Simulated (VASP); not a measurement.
Wanted: the native input for a VASP 6.6.1 run.

| Property | Result |
| --- | --- |
| Task | relaxation of cell and atoms |
| Functional | PBE |
| Potentials or basis | VASP PAW PBE potentials, release 64 (Al, O) |
| Cutoff | 600 eV |
| k mesh | 4 × 4 × 3 |
| Occupations | gaussian, width 0.2 eV |
| Spin | no spin polarisation |
| Dipole correction | no |
| Further INCAR settings | ALGO = Normal; EDIFF = 1e-07; IBRION = 2; EDIFFG = -0.08; NSW = 36; ISIF = 3 |

The structure of Al6O lies in POSCAR:

```
Al6O
1.0
    5.2728500200      0.0000000000      0.0000000000
   -2.6364250100      4.5664220600      0.0000000000
    0.0000000000      0.0000000000      4.8719897400
Al O
6 1
Direct
    0.3330000000      0.0000000000      0.2500000000
    0.0000000000      0.3330000000      0.2500000000
    0.6670000000      0.6670000000      0.2500000000
    0.0000000000      0.6670000000      0.7500000000
    0.6670000000      0.0000000000      0.7500000000
    0.3330000000      0.3330000000      0.7500000000
    0.0000000000      0.0000000000      0.0000000000
```

The cell was generated, and may not be a known phase.

The input as run:

INCAR

```
PREC     = Accurate       # precision mode
ENCUT    = 600            # plane-wave cutoff, eV
EDIFF    = 1E-7           # SCF threshold, eV
ISMEAR   = 0              # smearing method
SIGMA    = 0.2            # smearing width, eV
LREAL    = F              # projectors in reciprocal space
LASPH    = T              # aspherical terms in the spheres
NELM     = 120            # most SCF steps
ALGO     = Normal         # electronic algorithm
ISIF     = 3              # what is computed and relaxed
LWAVE    = F              # write WAVECAR
LCHARG   = F              # write CHGCAR
GGA      = PE             # functional
IBRION   = 2              # ionic algorithm
NSW      = 36             # ionic steps
EDIFFG   = -0.08          # ionic threshold
GGA_COMPAT= F            
NELMIN   = 4
```

KPOINTS

```
regular mesh
0
Gamma
  4 4 3
```

Potentials or basis: VASP PAW PBE potentials, release 64 (Al, O).

Launch:

```bash
$ cat potpaw_PBE.64/Al/POTCAR potpaw_PBE.64/O/POTCAR > POTCAR
$ mpirun -np 1 vasp_std > vasp.out
```

It gave:

- Relaxed volume: 14.85 Å³/atom
- Relaxed cell: a = 5.104 Å, b = 5.104 Å, c = 4.607 Å, α = 90.00°, β = 90.00°, γ = 120.00°
- Space group after relaxing (to 0.1 Å): P-31m (No. 162)
- Energy gained by relaxing: 83.1 meV/atom
- Ionic steps: 4
- Pressure after relaxing: 0.4 GPa
- Largest force after relaxing: 0.025 eV/Å
- Band gap on the k mesh: zero (bands 12 and 13 overlap by 0.74 eV)

Caveat: the k points lie up to 0.45 Å⁻¹ apart in the final cell, too coarse for converged energies and pressures of a metal.

Wall time 55 s on 1 thread of Intel Xeon 8481C, with other jobs on the host, peak memory 0.25 GiB.
